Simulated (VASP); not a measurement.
Runs of VASP 6.6.1 on CaF2. The structure is that of space group I4/mmm (No. 139), or close to it. The cells are those of the table. 

| cell | cutoff (eV) | gap on the mesh (eV) | pressure (GPa) |
| --- | --- | --- | --- |
| a = 3.632, b = 3.632, c = 3.708 Å, angles 59.3, 59.3, 61.4°, 3 atoms | 600 | (c) | 23.5 |
| a = 3.792, b = 3.792, c = 4.017 Å, angles 58.0, 58.0, 64.0°, 3 atoms | 600 | 6.49 | 3.0 |
| a = 3.947, b = 3.947, c = 4.172 Å, angles 58.1, 58.1, 63.8°, 3 atoms | 520 | 5.98 | (a) |
| a = 3.786, b = 3.786, c = 3.863 Å, angles 59.3, 59.3, 61.3°, 3 atoms | 600 | 7.32 | 6.4 |
| a = 4.020, b = 4.020, c = 4.172 Å, angles 58.7, 58.7, 62.5°, 3 atoms | 600 | 6.07 | -7.4 |
| a = 4.020, b = 4.020, c = 3.863 Å, angles 61.3, 61.3, 57.4°, 3 atoms | 600 | (b) | -3.4 |
| a = 3.875, b = 3.875, c = 4.172 Å, angles 57.4, 57.4, 65.1°, 3 atoms | 600 | 5.80 | -2.8 |

Alike in all rows: task single point; level PBE; potentials or basis VASP PAW PBE potentials, release 64 (Ca_sv, F); no spin polarisation; k mesh 8 × 8 × 8; smearing gaussian 0.05 eV.

Task: Fill in the values left out.

Result: (a) -5.4; (b) 6.57; (c) 8.05.

A k mesh can miss the band edges.

Time and hardware: 7 timed runs behind this (PBE single point; inputs of 3 atoms) took 36 to 74 s of wall time each (median 53 s), on one MPI rank of Intel Xeon 6455B or Intel Xeon 6975P-C. Launch command: `mpirun -np 1 vasp_std > vasp.out`. The hosts were shared with other jobs, which can slow a run.
